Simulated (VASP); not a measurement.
# Li16Nb16CuO48 (a cell with a defect) in VASP: a series of runs

The runs below take Li16Nb16CuO48 (a cell with a defect) through single point, with PBE.

Program: VASP 6.6.1. These are calculated values, not measurements. Logs are shortened: lines on timing, memory, paths and dates and some standing lists are left out, and cuts for length are marked.

## (1) The cell of the first run

The cell holds a defect, 81 atoms: a = 11.101 Å, b = 11.101 Å, c = 11.101 Å, α = 55.75°, β = 55.75°, γ = 55.75°.

## (2) Single point, PBE

INCAR

```
SYSTEM = Li16Nb16CuO48
PREC     = Accurate       ! precision mode
ENCUT    = 520            ! plane-wave cutoff, eV
EDIFF    = 1E-7           ! SCF threshold, eV
ISMEAR   = -1             ! smearing method
SIGMA    = 0.01           ! smearing width, eV
LREAL    = Auto         
LASPH    = .TRUE.         ! aspherical terms in the spheres
NELM     = 60             ! most SCF steps
ALGO     = Normal         ! electronic algorithm
ISIF     = 2              ! what is computed and relaxed
LWAVE    = .FALSE.        ! write WAVECAR
LCHARG   = .FALSE.        ! write CHGCAR
GGA      = PE             ! functional
NELECT   = 554.0        
NBANDS   = 324            ! bands
```

KPOINTS

```
regular mesh
0
G
  1 1 1
  0 0 0
```

POSCAR

```
Li16Nb16CuO48
1.0
    5.1899002700      2.9963903200      9.3444465000
   -5.1899002700      2.9963903200      9.3444465000
    0.0000000000     -5.9927806400      9.3444465000
Li Nb O Cu
16 16 48 1
Direct
    0.3333714731      0.3713577522      0.3698079343
    0.1169253323      0.1069197451      0.1040567410
    0.3628286241      0.3567491239      0.8576273866
    0.1092574921      0.1134278997      0.6087760543
    0.3629793755      0.8606484762      0.3575071037
    0.1098973125      0.6078756677      0.1129792746
    0.3563584232      0.8578433968      0.8661929899
    0.1117958719      0.6081327697      0.6064659181
    0.8651087250      0.3655128050      0.3620198319
    0.6133877083      0.0894967165      0.0848410975
    0.8617516338      0.3577943583      0.8593794959
    0.6119062674      0.1124398297      0.6061427661
    0.8625811670      0.8618011906      0.3572506209
    0.6108489816      0.6079454576      0.1127709991
    0.8587012118      0.8601686774      0.8609405896
    0.6084682388      0.6061693507      0.6105431744
    0.4999759126      0.5000920998      0.4993949039
    0.2497900228      0.2477032775      0.2481716249
    0.5000251576      0.5005665938      1.0010518987
    0.2499764049      0.2504885535      0.7468848980
    0.5001005429      0.9885054964      0.5156826042
    0.2497059461      0.7503498631      0.2496067578
    0.4993867939      0.9975385628      0.9962861995
    0.2505602737      0.7490370971      0.7503683442
    0.9950057316      0.5026059036      0.5007653687
    0.7716673882      0.2532980825      0.2473293624
    1.0066899189      0.5012703803      0.9952379374
    0.7502396081      0.2505920494      0.7486715367
    1.0026366514      0.9956505826      0.5042594926
    0.7514835177      0.7499249136      0.2483345845
    1.0006852018      1.0000144760      0.9991967848
    0.7535956708      0.7472988254      0.7499631656
    0.1363738666      0.3258303010      0.4447751810
    0.3240973543      0.4412258093      0.1449797634
    0.4317874295      0.1266638399      0.3348021726
    0.1947311257      0.0707657379      0.3920025399
    0.3904049696      0.1939572640      0.0691909758
    0.0713683243      0.3935858840      0.1943036729
    0.1414936388      0.3223356495      0.9433062762
    0.3220905546      0.4448015831      0.6396082901
    0.4458377350      0.1395432173      0.8183698209
    0.1966068491      0.0711784274      0.8884019840
    0.3897402942      0.1971057641      0.5677160658
    0.0706869410      0.3918742304      0.6940166955
    0.1407782238      0.8207051619      0.4460965068
    0.3208434396      0.9447982039      0.1398740283
    0.4450243444      0.6408791676      0.3215520286
    0.1916421674      0.5742460513      0.3915818358
    0.3900303356      0.6945072847      0.0715337425
    0.0719859311      0.8917502384      0.1943219349
    0.1382530090      0.8203148629      0.9483106147
    0.3182201327      0.9417588968      0.6486104199
    0.4448824359      0.6383152473      0.8232106845
    0.1965430042      0.5695199208      0.8919279470
    0.3900083982      0.6955562734      0.5724086497
    0.0709049733      0.8899079943      0.6960192482
    0.6435796445      0.3215378107      0.4464764792
    0.8244938826      0.4503786012      0.1415068598
    0.9537883664      0.1424066864      0.3189541483
    0.7037648436      0.0728519493      0.3872990153
    0.9001702497      0.1973351642      0.0692278966
    0.5843497671      0.3999385164      0.1851153832
    0.6412529129      0.3153718917      0.9521925876
    0.8175788276      0.4468279654      0.6423280788
    0.9452666437      0.1414130467      0.8216482132
    0.6950761249      0.0707604673      0.8871843759
    0.8914232254      0.1965064039      0.5715847143
    0.5710383741      0.3914412814      0.6960633091
    0.6395104874      0.8203844833      0.4486047997
    0.8161362077      0.9527983713      0.1412151554
    0.9435247755      0.6441656512      0.3202582142
    0.6949428006      0.5734079026      0.3901776003
    0.8915315036      0.6987838692      0.0692651064
    0.5732479357      0.8908313023      0.1915614679
    0.6410937973      0.8180733060      0.9455640919
    0.8211755236      0.9477299785      0.6389144795
    0.9459153979      0.6421625476      0.8194809185
    0.6984038411      0.5714646003      0.8836536532
    0.8900928677      0.6985217491      0.5689499858
    0.5692873552      0.8913750473      0.6981434721
    0.6006788212      0.1930727228      0.2265720247
```

Potentials or basis: VASP PAW PBE potentials, release 64 (Li_sv, Nb_sv, O, Cu).

Launch:

```
$ cat potpaw_PBE.64/Li_sv/POTCAR potpaw_PBE.64/Nb_sv/POTCAR potpaw_PBE.64/O/POTCAR potpaw_PBE.64/Cu/POTCAR > POTCAR
$ mpirun -np 1 vasp_gam > vasp.out
```

OUTCAR:

```text
SYSTEM = Li16Nb16CuO48
   PREC = Accurate
   ENCUT = 520
   EDIFF = 1E-7
   ISMEAR = -1
   LREAL = Auto
   LASPH = .TRUE.
   NELM = 60
   ISIF = 2
   GGA = PE
   NELECT = 554.0

 ion  position               nearest neighbor table
   1  0.333  0.371  0.370-  48 1.95  43 2.09  33 2.11  34 2.20  81 2.62
   2  0.117  0.107  0.104-  46 2.04  39 2.09  59 2.13  61 2.20  42 2.23  50 2.25
   3  0.363  0.357  0.858-  68 2.07  37 2.07  54 2.11  41 2.25  40 2.26  39 2.26
   4  0.109  0.113  0.609-  33 2.08  65 2.08  52 2.11  67 2.25  36 2.26
   5  0.363  0.861  0.358-  74 2.07  36 2.09  55 2.10  47 2.26  46 2.27
   6  0.110  0.608  0.113-  71 2.07  51 2.08  34 2.11  38 2.22  73 2.27  54 2.28
   7  0.356  0.858  0.866-  49 2.04  42 2.06  80 2.11  52 2.25  51 2.26  53 2.28
   8  0.112  0.608  0.606-  45 2.08  40 2.08  77 2.11  48 2.21  44 2.24  79 2.27
   9  0.865  0.366  0.362-  38 2.04  72 2.06  67 2.06
  10  0.613  0.089  0.085-  66 1.93  74 2.01  70 2.11  37 2.13  63 2.18  81 2.33  23 2.76
  11  0.862  0.358  0.859-  44 2.07  78 2.08  61 2.09  65 2.23  64 2.26  63 2.28
  12  0.612  0.112  0.606-  57 2.06  76 2.07  41 2.08  60 2.25
  13  0.863  0.862  0.357-  50 2.06  60 2.07  79 2.07  71 2.25  70 2.26
  14  0.611  0.608  0.113-  47 2.07  75 2.07  58 2.08  62 2.12
  15  0.859  0.860  0.861-  66 2.06  73 2.06  56 2.09  77 2.26  75 2.27  76 2.28
  16  0.608  0.606  0.611-  64 2.06  53 2.10  69 2.10  68 2.21  72 2.24  55 2.24
  17  0.500  0.500  0.499-  57 1.87  47 1.88  40 1.88  72 2.18  55 2.18  68 2.18
[... 48 lines left out ...]
  66  0.695  0.071  0.887-  28 1.89  10 1.93  15 2.06  23 2.18
  67  0.891  0.197  0.572-  28 1.87   9 2.06  29 2.19   4 2.25
  68  0.571  0.391  0.696-  28 1.88   3 2.07  17 2.18  16 2.21
  69  0.640  0.820  0.449-  21 1.86  16 2.10  30 2.20
  70  0.816  0.953  0.141-  31 1.90  10 2.11  30 2.20  13 2.26
  71  0.944  0.644  0.320-  25 1.88   6 2.07  30 2.15  13 2.25
  72  0.695  0.573  0.390-  30 1.87   9 2.06  17 2.18  16 2.24
  73  0.892  0.699  0.069-  30 1.87  15 2.06  27 2.19   6 2.27
  74  0.573  0.891  0.192-  30 1.89  10 2.01   5 2.07  23 2.19
  75  0.641  0.818  0.946-  23 1.87  14 2.07  32 2.16  15 2.27
  76  0.821  0.948  0.639-  29 1.87  12 2.07  32 2.19  15 2.28
  77  0.946  0.642  0.819-  27 1.89   8 2.11  32 2.13  15 2.26
  78  0.698  0.571  0.884-  32 1.86  11 2.08  19 2.18
  79  0.890  0.699  0.569-  32 1.87  13 2.07  25 2.16   8 2.27
  80  0.569  0.891  0.698-  32 1.92  21 2.05   7 2.11
  81  0.601  0.193  0.227-  35 1.88  62 1.99  60 2.04  10 2.33  26 2.49   1 2.62  21 2.71  19 2.90

  LATTYP: Found a trigonal (rhomboedric) cell.
 ALAT       =    11.1009954578
 COS(alpha) =     0.5628563531

  Lattice vectors:

 A1 = (   5.1899002700,   2.9963903200,   9.3444465000)
 A2 = (  -5.1899002700,   2.9963903200,   9.3444465000)
 A3 = (   0.0000000000,  -5.9927806400,   9.3444465000)

Analysis of symmetry for initial positions (statically):
=====================================================================
 Subroutine PRICEL returns:
 Original cell was already a primitive cell.

 Routine SETGRP: Setting up the symmetry group for a
 trigonal (rhombohedral) supercell.

 Subroutine GETGRP returns: Found  1 space group operations
 (whereof  1 operations were pure point group operations)
 out of a pool of 12 trial point group operations.

The static configuration has the point symmetry C_1 .

Analysis of symmetry for dynamics (positions and initial velocities):
=====================================================================
 Subroutine PRICEL returns:
 Original cell was already a primitive cell.

 Routine SETGRP: Setting up the symmetry group for a
 trigonal (rhombohedral) supercell.

 Subroutine GETGRP returns: Found  1 space group operations
 (whereof  1 operations were pure point group operations)
 out of a pool of 12 trial point group operations.

[... 217 lines left out ...]
   number of dos      NEDOS =    301   number of ions     NIONS =     81
   total plane-waves  NPLWV = 592704
   dimension x,y,z NGX =    84 NGY =   84 NGZ =   84
   dimension x,y,z NGXF=   168 NGYF=  168 NGZF=  168
   ions per type =              16  16  48   1
   NGX,Y,Z   is equivalent  to a cutoff of  12.58, 12.58, 12.58 a.u.
   NGXF,Y,Z  is equivalent  to a cutoff of  25.16, 25.16, 25.16 a.u.
 SYSTEM =  Li16Nb16CuO48
   PREC   = accura    normal or accurate (medium, high low for compatibility)
   ISTART =      0    job   : 0-new  1-cont  2-samecut
   ICHARG =      2    charge: 1-file 2-atom 10-const
   ISPIN  =      1    spin polarized calculation?
   LNONCOLLINEAR =      F non collinear calculations
   LSORBIT =      F    spin-orbit coupling
   LASPH  =      T    aspherical Exc in radial PAW
   ENCUT  =  520.0 eV  38.22 Ry    6.18 a.u.  20.64 20.64 20.64*2*pi/ulx,y,z
   NELM   =     60;   NELMIN=  2; NELMDL= -5     # of ELM steps
   EDIFF  = 0.1E-06   stopping-criterion for ELM
   LREAL  =      T    real-space projection
   EDIFFG = 0.1E-05   stopping-criterion for IOM
   NSW    =      0    number of steps for IOM
   IBRION =     -1    ionic relax: 0-MD 1-quasi-New 2-CG
   NFREE  =      0    steps in history (QN), initial steepest desc. (CG)
   ISIF   =      2    stress and relaxation
   ISYM   =      2    0-nonsym 1-usesym 2-fastsym
   POTIM  = 0.5000    time-step for ionic-motion
   TEBEG  =    0.0;   TEEND  =   0.0 temperature during run
   PSTRESS=    0.0 pullay stress
   NELECT =     554.0000    total number of electrons
   NUPDOWN=      -1.0000    fix difference up-down
   EMIN   =  10.00;   EMAX   =-10.00  energy-range for DOS
   EFERMI =   0.00;   METHOD = LEGACY
   ISMEAR =    -1;   SIGMA  =   0.01  broadening in eV -4-tet -1-fermi 0-gaus
   EFERMI_NEDOS =   21; number of points for ismear=-14 and -15
   IALGO  =     38    algorithm
   IMIX   =      4    mixing-type and parameters
     AMIX     =   0.40;   BMIX     =  1.00
     AMIX_MAG =   1.60;   BMIX_MAG =  1.00
  volume/ion in A,a.u.               =      10.76        72.64
  Fermi-wavevector in a.u.,A,eV,Ry     =   1.407421  2.659640 26.950879  1.980834
  Thomas-Fermi vector in A             =   2.529682
   LORBIT       =      0    0 simple, 1 ext, 2 COOP (PROOUT), +10 PAW based schemes
   GGA     = PE    functional components
   LHFCALC =     F    Hartree Fock is set to
   AEXX    =    0.0000 exact exchange contribution
   IVDW    =     0    specifies the selected vdW correction
   LEPSILON=     F    determine dielectric tensor
   LRPA    =     F    only Hartree local field effects (RPA)
 non-spin polarized calculation
  energy-cutoff  :      520.00
  volume of cell :      871.89
 maximum number of plane-waves:     11751
 NGX is ok and might be reduce to    84
   NGX = 41   NGY = 41   NGZ = 41

 number of electron     554.0000020 magnetization

 Free energy of the ion-electron system (eV)
  ---------------------------------------------------
  ext. energy  EPLUGINS =         0.00000000
  ---------------------------------------------------
  free energy    TOTEN  =      -647.01690043 eV

  energy without entropy =     -647.01690043  energy(sigma->0) =     -647.01690043

 E-fermi :   5.2755     XC(G=0): -10.7476

 val. band max:        5.0207197680   @ k =   0.0000   0.0000   0.0000
 cond. band min:       6.9706442243   @ k =   0.0000   0.0000   0.0000
 fundamental gap:      1.9499244563
 Fermi energy:         5.2755033502

 k-point     1 :       0.0000    0.0000    0.0000
  band No.  band energies     occupation
      1     -50.8237      2.00000
      2     -50.8105      2.00000
      3     -50.7826      2.00000
      4     -50.7753      2.00000
      5     -50.7712      2.00000
      6     -50.7674      2.00000
[... 281 lines left out ...]
    288       7.3186      0.00000
    289       7.5148      0.00000
 [bands above 289 left out]

------------------------ aborting loop because EDIFF is reached ----------------------------------------

  FORCE on cell =-STRESS in cart. coord.  units (eV):
  Direction    XX          YY          ZZ          XY          YZ          ZX
  --------------------------------------------------------------------------------------
  -------------------------------------------------------------------------------------
  Total       -5.5139512     -3.9420278     -0.1091385      1.3887959      2.0115654      0.5384759
  in kB      -10.1323753     -7.2438263     -0.2005518      2.5520359      3.6964302      0.9894974
  external PRESSURE =      -5.8589178 kB  Pullay stress =       0.0000000 kB

 VOLUME and BASIS-vectors are now :
 -----------------------------------------------------------------------------
  energy-cutoff  :      520.00
  volume of cell :      871.89
      direct lattice vectors                 reciprocal lattice vectors
     5.189900270  2.996390320  9.344446500     0.096340965  0.055622482  0.035671811
    -5.189900270  2.996390320  9.344446500    -0.096340965  0.055622482  0.035671811
     0.000000000 -5.992780640  9.344446500     0.000000000 -0.111244964  0.035671811

 POSITION                                       TOTAL-FORCE (eV/Angst)
 -----------------------------------------------------------------------------------
     -0.19715     -0.10453     10.04096         0.103342     -0.031395      0.048523
      0.05193      0.04714      3.06406        -0.012691     -0.010982     -0.002860
      0.03155     -2.98344     14.73811        -0.007354      0.001208     -0.001843
     -0.02164     -2.98101      7.76955         0.004899     -0.001824     -0.005256
     -2.58285      1.52401     14.77483        -0.002869     -0.000676     -0.005173
     -2.58446      1.47367      7.76292        -0.002787      0.000922      0.002122
[... 73 lines left out ...]
     -1.67160      0.19289     20.17285         0.007303      0.014744     -0.007455
      2.11544      1.02059      9.53436         0.148850      0.158402     -0.124857
 -----------------------------------------------------------------------------------
    total drift:                                0.003801      0.003752      0.031759

  FREE ENERGIE OF THE ION-ELECTRON SYSTEM (eV)
  ---------------------------------------------------
  free  energy   TOTEN  =      -647.0169004280 eV

  energy  without entropy=     -647.0169004280  energy(sigma->0) =     -647.01690043
```

Wall time 14 min (1 thread of Intel Xeon Platinum 8375C at 2.90GHz (Ice Lake), shared host); peak memory 1.1 GiB.

What came out:

- Free energy: -647.0169 eV
- Largest force: 0.251 eV/Å

Forces in eV/Å, atoms in the order of the input:
```
Li   0.103 -0.031  0.049
Li  -0.013 -0.011 -0.003
Li  -0.007  0.001 -0.002
Li   0.005 -0.002 -0.005
Li  -0.003 -0.001 -0.005
Li  -0.003  0.001  0.002
Li   0.001  0.007 -0.003
Li  -0.004 -0.010 -0.002
Li  -0.003 -0.004 -0.004
Li   0.007  0.022 -0.052
Li  -0.010  0.001  0.003
Li  -0.001 -0.004 -0.002
Li  -0.001 -0.012  0.001
Li  -0.002  0.004 -0.012
Li  -0.002  0.006 -0.008
Li  -0.006  0.005  0.009
Nb  -0.001  0.001  0.034
Nb   0.014  0.003  0.051
Nb  -0.005  0.009  0.046
Nb   0.000 -0.005  0.042
Nb  -0.040  0.022  0.039
Nb   0.000  0.003  0.032
Nb  -0.004 -0.007  0.020
Nb  -0.013  0.000  0.032
Nb   0.014  0.009  0.039
Nb  -0.023 -0.008  0.046
Nb  -0.013 -0.001  0.035
Nb  -0.012  0.008  0.041
Nb  -0.006  0.010  0.027
Nb  -0.009 -0.014  0.040
Nb  -0.002  0.007  0.039
Nb  -0.016 -0.007  0.039
O    0.002 -0.004 -0.015
O    0.014 -0.019 -0.011
O   -0.043 -0.065 -0.039
O   -0.013 -0.012 -0.016
O    0.005 -0.006 -0.010
O   -0.013  0.011 -0.009
O   -0.001  0.010 -0.011
O    0.006 -0.004 -0.005
O   -0.015 -0.001 -0.019
O   -0.013 -0.007 -0.009
O   -0.001  0.002 -0.015
O   -0.001  0.007 -0.006
O    0.005  0.009 -0.020
O    0.008 -0.003 -0.021
O   -0.007 -0.009 -0.006
O    0.007 -0.011 -0.016
O    0.008 -0.010 -0.007
O    0.007  0.001 -0.012
O   -0.003  0.007 -0.009
O    0.016 -0.009  0.000
O   -0.007 -0.012 -0.005
O   -0.015 -0.006 -0.007
O    0.003 -0.004 -0.003
O    0.003  0.011 -0.002
O   -0.001  0.006 -0.005
O    0.010 -0.004 -0.020
O   -0.015 -0.010 -0.021
O   -0.001 -0.011  0.011
O    0.000 -0.013  0.002
O   -0.016 -0.016  0.011
O    0.000 -0.007  0.001
O    0.011 -0.007 -0.008
O   -0.008 -0.008 -0.004
O   -0.009  0.011 -0.024
O    0.006 -0.006 -0.010
O   -0.004  0.010  0.001
O   -0.002  0.020 -0.008
O   -0.017  0.002 -0.006
O   -0.012 -0.003 -0.008
O   -0.014 -0.004 -0.002
O    0.009 -0.003 -0.003
O    0.003  0.009 -0.012
O   -0.001  0.014 -0.019
O    0.010 -0.004 -0.009
O   -0.013 -0.006 -0.010
O   -0.007 -0.020 -0.010
O    0.019 -0.002 -0.011
O    0.007  0.015 -0.007
Cu   0.149  0.158 -0.125
```

Caveat: the k points lie up to 0.73 Å⁻¹ apart; the cell carries a net charge on a neutralising background, which shifts energy and pressure; the cell is charged against a uniform background, so pressure and absolute levels hang on convention; the cutoff is under 1.25 times the usual one of these potentials, so pressure, stress and relaxed cells hold a basis-set (Pulay) error.

(Part 1 of 2 ends here.)
